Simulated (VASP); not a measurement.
# LiMgBN2 (I-4m2) in VASP: notebook, part 2 of 2

VASP 6.6.1.

### 4 Single point, PBE

This run uses another cell than the first one, of 12.90 Å³/atom.

The input, INCAR:

```
PREC = Accurate
ENCUT = 520
EDIFF = 1E-7
ISMEAR = 0
SIGMA = 0.01
LREAL = False
LASPH = True
NELM = 60
ALGO = Normal
ISIF = 2
LWAVE = False
LCHARG = True
GGA = PE
LELF = True
LVHAR = True
NBANDS = 17
```

The input, KPOINTS:

```
Automatic mesh
0
Gamma
  8 8 8
```

The input, POSCAR:

```
LiMgBN2
1.0
   -1.9041716942      1.9041716942      4.4458474022
    1.9041716942     -1.9041716942      4.4458474022
    1.9041716942      1.9041716942     -4.4458474022
Li Mg B N
1 1 1 2
Direct
    0.2500000000      0.7500000000      0.5000000000
    0.7500000000      0.2500000000      0.5000000000
    0.5000000000      0.5000000000      0.0000000000
    0.6512286241      0.6512286241      0.0000000000
    0.3487713759      0.3487713759      0.0000000000
```

Potentials or basis: VASP PAW PBE potentials, release 64 (Li_sv, Mg, B, N).

Launch:

```console
$ cat potpaw_PBE.64/Li_sv/POTCAR potpaw_PBE.64/Mg/POTCAR potpaw_PBE.64/B/POTCAR potpaw_PBE.64/N/POTCAR > POTCAR
$ mpirun -np 1 vasp_std > vasp.out
```

OUTCAR:

```text
PREC = Accurate
   ENCUT = 520
   EDIFF = 1E-7
   ISMEAR = 0
   LREAL = False
   LASPH = True
   NELM = 60
   ISIF = 2
   GGA = PE

 ion  position               nearest neighbor table
   1  0.250  0.750  0.500-   5 2.10   4 2.10   5 2.10   4 2.10   2 2.69   2 2.69   2 2.69   2 2.69

   2  0.750  0.250  0.500-   5 2.10   4 2.10   5 2.10   4 2.10   1 2.69   1 2.69   1 2.69   1 2.69

   3  0.500  0.500  0.000-   4 1.34   5 1.34
   4  0.651  0.651  0.000-   3 1.34   2 2.10   1 2.10   1 2.10   2 2.10
   5  0.349  0.349  0.000-   3 1.34   2 2.10   1 2.10   1 2.10   2 2.10
[... 685 lines left out ...]
  -------------------------------------------------------------------------------------
  Total       -0.0833356     -0.0833356     -0.0616677      0.0000000      0.0000000      0.0000000
  in kB       -2.0706858     -2.0706858     -1.5322918      0.0000000      0.0000000      0.0000000
  external PRESSURE =      -1.8912211 kB  Pullay stress =       0.0000000 kB

 VOLUME and BASIS-vectors are now :
 -----------------------------------------------------------------------------
  energy-cutoff  :      520.00
  volume of cell :       64.48
      direct lattice vectors                 reciprocal lattice vectors
    -1.904171694  1.904171694  4.445847402     0.000000000  0.262581364  0.112464499
     1.904171694 -1.904171694  4.445847402     0.262581364  0.000000000  0.112464499
     1.904171694  1.904171694 -4.445847402     0.262581364  0.262581364  0.000000000

 POSITION                                       TOTAL-FORCE (eV/Angst)
 -----------------------------------------------------------------------------------
      1.90417      0.00000      2.22292         0.000000      0.000000      0.000000
      0.00000      1.90417      2.22292         0.000000      0.000000     -0.000000
      0.00000      0.00000      4.44585         0.000000      0.000000      0.000000
      0.00000      0.00000      5.79053        -0.000000     -0.000000     -0.002476
      0.00000      0.00000      3.10117         0.000000      0.000000      0.002476
 -----------------------------------------------------------------------------------
    total drift:                               -0.000000      0.000000      0.000000

  FREE ENERGIE OF THE ION-ELECTRON SYSTEM (eV)
  ---------------------------------------------------
  free  energy   TOTEN  =       -31.5510809783 eV

  energy  without entropy=      -31.5510809783  energy(sigma->0) =      -31.55108098
```

OSZICAR:

```text
N       E                     dE             d eps       ncg     rms          rms(c)
DAV:   1     0.805685735174E+02    0.80569E+02   -0.81793E+03  2014   0.990E+02
DAV:   2    -0.281720489863E+02   -0.10874E+03   -0.10322E+03  2634   0.224E+02
DAV:   3    -0.377182969902E+02   -0.95462E+01   -0.95030E+01  3341   0.612E+01
DAV:   4    -0.378694558703E+02   -0.15116E+00   -0.15083E+00  2890   0.731E+00
DAV:   5    -0.378746430982E+02   -0.51872E-02   -0.51856E-02  2967   0.111E+00    0.130E+01
DAV:   6    -0.318431771903E+02    0.60315E+01   -0.15132E+01  2621   0.240E+01    0.476E+00
DAV:   7    -0.316431547358E+02    0.20002E+00   -0.91484E-01  2702   0.606E+00    0.326E+00
DAV:   8    -0.315499605978E+02    0.93194E-01   -0.33226E-01  2413   0.376E+00    0.595E-01
DAV:   9    -0.315458357020E+02    0.41249E-02   -0.42987E-02  2909   0.146E+00    0.346E-01
DAV:  10    -0.315494802864E+02   -0.36446E-02   -0.69452E-03  2198   0.627E-01    0.164E-01
DAV:  11    -0.315507842618E+02   -0.13040E-02   -0.10351E-03  2250   0.197E-01    0.948E-02
DAV:  12    -0.315510459969E+02   -0.26174E-03   -0.54532E-04  2186   0.132E-01    0.222E-02
DAV:  13    -0.315510798438E+02   -0.33847E-04   -0.65005E-05  2372   0.533E-02    0.797E-03
DAV:  14    -0.315510807139E+02   -0.87010E-06   -0.68822E-06  2633   0.176E-02    0.169E-03
DAV:  15    -0.315510810245E+02   -0.31055E-06   -0.49681E-07  2468   0.512E-03    0.150E-03
DAV:  16    -0.315510809783E+02    0.46161E-07   -0.97858E-08  1958   0.207E-03
   1 F= -.31551081E+02 E0= -.31551081E+02  d E =-.123789E-15
```

Run time: 45 s. Hardware: 1 thread of Intel Xeon 6975P-C (Granite Rapids), shared host; peak memory 0.28 GiB.

What came out:

```
Free energy            : -31.5511 eV
Band gap on the k mesh : 2.62 eV (least direct gap 3.55 eV)
```

Forces on the atoms (eV/Å):
```
Li   0.000  0.000  0.000
Mg   0.000  0.000  0.000
B    0.000  0.000  0.000
N    0.000  0.000 -0.002
N    0.000  0.000  0.002
```

Caveat: the cutoff is under 1.25 times the usual one of these potentials, so pressure, stress and relaxed cells hold a basis-set (Pulay) error. A k mesh can miss the band edges.

### 5 Single point, PBE (13.28 Å³/atom)

This run uses another cell than the first one, of 13.28 Å³/atom.

The input, INCAR:

```
SYSTEM = LiMgBN2
PREC     = Accurate       ! precision mode
ENCUT    = 520            ! plane-wave cutoff, eV
EDIFF    = 1E-6           ! SCF threshold, eV
ISMEAR   = 0              ! smearing method
SIGMA    = 0.01           ! smearing width, eV
LREAL    = .FALSE.        ! projectors in reciprocal space
LASPH    = .TRUE.         ! aspherical terms in the spheres
NELM     = 60             ! most SCF steps
ALGO     = Normal         ! electronic algorithm
ISIF     = 2              ! what is computed and relaxed
LWAVE    = .FALSE.        ! write WAVECAR
LCHARG   = .TRUE.         ! write CHGCAR
GGA      = PE             ! functional
LELF     = .TRUE.         ! ELF
LVHAR    = .TRUE.       
NBANDS   = 17             ! bands
```

The input, KPOINTS:

```
Automatic mesh
0
G
  8 8 8
  0 0 0
```

POSCAR: that of step 4 with these lines changed.

```diff
@@ -2,5 +2,5 @@
 1.0
-   -1.9041716942      1.9041716942      4.4458474022
-    1.9041716942     -1.9041716942      4.4458474022
-    1.9041716942      1.9041716942     -4.4458474022
+   -1.9230261055      1.9230261055      4.4898685562
+    1.9230261055     -1.9230261055      4.4898685562
+    1.9230261055      1.9230261055     -4.4898685562
 Li Mg B N
```

Launch:

```console
$ cat potpaw_PBE.64/Li_sv/POTCAR potpaw_PBE.64/Mg/POTCAR potpaw_PBE.64/B/POTCAR potpaw_PBE.64/N/POTCAR > POTCAR
$ mpirun -np 1 vasp_std > vasp.out
```

It took 40 s on 1 thread of Intel Xeon 6975P-C (Granite Rapids), shared host; peak memory 0.28 GiB.

The run converged. Its results:

* Free energy: -31.5317 eV
* Largest force: 0.477 eV/Å
* Band gap on the k mesh: 2.54 eV (least direct gap 3.51 eV)

Forces on the atoms (eV/Å):
```
Li   0.000  0.000  0.000
Mg   0.000  0.000  0.000
B    0.000  0.000  0.000
N    0.000  0.000 -0.477
N    0.000  0.000  0.477
```

Levels at points of the mesh, in eV from the valence-band top:
| k point | band 5 | band 6 | band 7 | band 8 | band 9 | band 10 | band 11 | band 12 | band 13 | band 14 |
| --- | --- | --- | --- | --- | --- | --- | --- | --- | --- | --- |
| (0.00, 0.00, 0.00) | -2.49 | -2.06 | -2.06 | -1.32 | -1.32 | 2.54 | 5.99 | 7.68 | 7.68 | 8.31 |
| (0.50, 0.00, 0.00) | -4.03 | -2.56 | -2.31 | -1.11 | -0.61 | 5.24 | 5.62 | 6.96 | 7.61 | 8.64 |
| (0.50, 0.50, 0.00) | -3.88 | -3.24 | -2.88 | -1.88 | -0.44 | 5.06 | 5.53 | 6.58 | 7.65 | 9.70 |
| (0.50, 0.50, 0.50) | -3.66 | -2.83 | -2.83 | 0.00 | 0.00 | 3.51 | 6.16 | 6.43 | 6.43 | 8.48 |

Caveat: the cutoff is under 1.25 times the usual one of these potentials, so pressure, stress and relaxed cells hold a basis-set (Pulay) error. A k mesh can miss the band edges.

### 6 Single point, PBE (13.67 Å³/atom)

This run uses another cell than the first one, of 13.67 Å³/atom.

The input, INCAR:

```
PREC = Accurate
ENCUT = 520
EDIFF = 1E-6
ISMEAR = 0
SIGMA = 0.01
LREAL = F
LASPH = T
NELM = 60
ALGO = Normal
ISIF = 2
LWAVE = F
LCHARG = T
GGA = PE
LELF = T
LVHAR = T
NBANDS = 17
```

The input, KPOINTS:

```
regular mesh
0
Gamma
  8 8 8
```

POSCAR: that of step 5 with these lines changed.

```diff
@@ -2,5 +2,5 @@
 1.0
-   -1.9230261055      1.9230261055      4.4898685562
-    1.9230261055     -1.9230261055      4.4898685562
-    1.9230261055      1.9230261055     -4.4898685562
+   -1.9415178755      1.9415178755      4.5330430178
+    1.9415178755     -1.9415178755      4.5330430178
+    1.9415178755      1.9415178755     -4.5330430178
 Li Mg B N
```

Potentials or basis: VASP PAW PBE potentials, release 64 (Li_sv, Mg, B, N).

Launch:

```console
$ cat potpaw_PBE.64/Li_sv/POTCAR potpaw_PBE.64/Mg/POTCAR potpaw_PBE.64/B/POTCAR potpaw_PBE.64/N/POTCAR > POTCAR
$ mpirun -np 1 vasp_std > vasp.out
```

OUTCAR:

```text
PREC = Accurate
   ENCUT = 520
   EDIFF = 1E-6
   ISMEAR = 0
   LREAL = F
   LASPH = T
   NELM = 60
   ISIF = 2
   GGA = PE

 ion  position               nearest neighbor table
   1  0.250  0.750  0.500-   5 2.14   4 2.14   5 2.14   4 2.14   2 2.75   2 2.75   2 2.75   2 2.75

   2  0.750  0.250  0.500-   5 2.14   4 2.14   5 2.14   4 2.14   1 2.75   1 2.75   1 2.75   1 2.75

   3  0.500  0.500  0.000-   4 1.37   5 1.37
   4  0.651  0.651  0.000-   3 1.37   2 2.14   1 2.14   1 2.14   2 2.14
[... 678 lines left out ...]

 [... further k-points ...]
[... 5 lines left out ...]
  --------------------------------------------------------------------------------------
  -------------------------------------------------------------------------------------
  Total       -1.5292065     -1.5292065     -4.2879000      0.0000000      0.0000000      0.0000000
  in kB      -35.8462800    -35.8462800   -100.5130862      0.0000000      0.0000000      0.0000000
  external PRESSURE =     -57.4018820 kB  Pullay stress =       0.0000000 kB

 VOLUME and BASIS-vectors are now :
 -----------------------------------------------------------------------------
  energy-cutoff  :      520.00
  volume of cell :       68.35
      direct lattice vectors                 reciprocal lattice vectors
    -1.941517875  1.941517875  4.533043018     0.000000000  0.257530464  0.110301181
     1.941517875 -1.941517875  4.533043018     0.257530464  0.000000000  0.110301181
     1.941517875  1.941517875 -4.533043018     0.257530464  0.257530464  0.000000000

 POSITION                                       TOTAL-FORCE (eV/Angst)
 -----------------------------------------------------------------------------------
      1.94152     -0.00000      2.26652        -0.000000      0.000000      0.000000
     -0.00000      1.94152      2.26652        -0.000000      0.000000      0.000000
      0.00000      0.00000      4.53304        -0.000000      0.000000      0.000000
      0.00000      0.00000      5.90409         0.000000     -0.000000     -0.908752
      0.00000      0.00000      3.16199         0.000000     -0.000000      0.908752
 -----------------------------------------------------------------------------------
    total drift:                                0.000000     -0.000000      0.000000

  FREE ENERGIE OF THE ION-ELECTRON SYSTEM (eV)
  ---------------------------------------------------
  free  energy   TOTEN  =       -31.4788437445 eV

  energy  without entropy=      -31.4788437445  energy(sigma->0) =      -31.47884374
```

stdout:

```text
POSCAR found type information on POSCAR LiMgB N
 POSCAR found :  4 types and       5 ions
 scaLAPACK will be used
 LDA part: xc-table for (Slater+PW92), standard interpolation
 POSCAR, INCAR and KPOINTS ok, starting setup
 FFT: planning ... GRIDC
 FFT: planning ... GRID_SOFT
 FFT: planning ... GRID
 WAVECAR not read
 entering main loop
```

Wall time 41 s (1 thread of Intel Xeon 6975P-C (Granite Rapids), shared host); peak memory 0.28 GiB.

Results:

```
Free energy            : -31.4788 eV
Largest force          : 0.909 eV/Å
Band gap on the k mesh : 2.46 eV (least direct gap 3.48 eV)
```

Forces on the atoms (eV/Å):
```
Li   0.000  0.000  0.000
Mg   0.000  0.000  0.000
B    0.000  0.000  0.000
N    0.000  0.000 -0.909
N    0.000  0.000  0.909
```

Caveat: the cutoff is under 1.25 times the usual one of these potentials, so pressure, stress and relaxed cells hold a basis-set (Pulay) error.

### 7 Overview

```csv
cell,gap on the mesh (eV),largest force (eV/Å)
"a = 5.092 Å, angles 137.0, 137.0, 62.4°, 5 atoms",2.78,1.09
"a = 5.145 Å, angles 137.0, 137.0, 62.4°, 5 atoms",2.70,0.52
"a = 5.198 Å, angles 137.0, 137.0, 62.4°, 5 atoms",2.62,-
"a = 5.249 Å, angles 137.0, 137.0, 62.4°, 5 atoms",2.54,0.48
"a = 5.300 Å, angles 137.0, 137.0, 62.4°, 5 atoms",2.46,0.91
```

Alike in all rows: task single point; level PBE; potentials or basis VASP PAW PBE potentials, release 64 (Li_sv, Mg, B, N); no spin polarisation; k mesh 8 × 8 × 8; cutoff (eV) 520; smearing gaussian 0.01 eV.

Caveats: the cutoff is under 1.25 times the usual one of these potentials, so pressure, stress and relaxed cells hold a basis-set (Pulay) error; forces of over 1 eV/Å act on the atoms, so gaps and moduli don't describe the material at rest (at least some runs).

Total energies depend on the potentials used, so only differences within one code and one set of settings carry meaning.
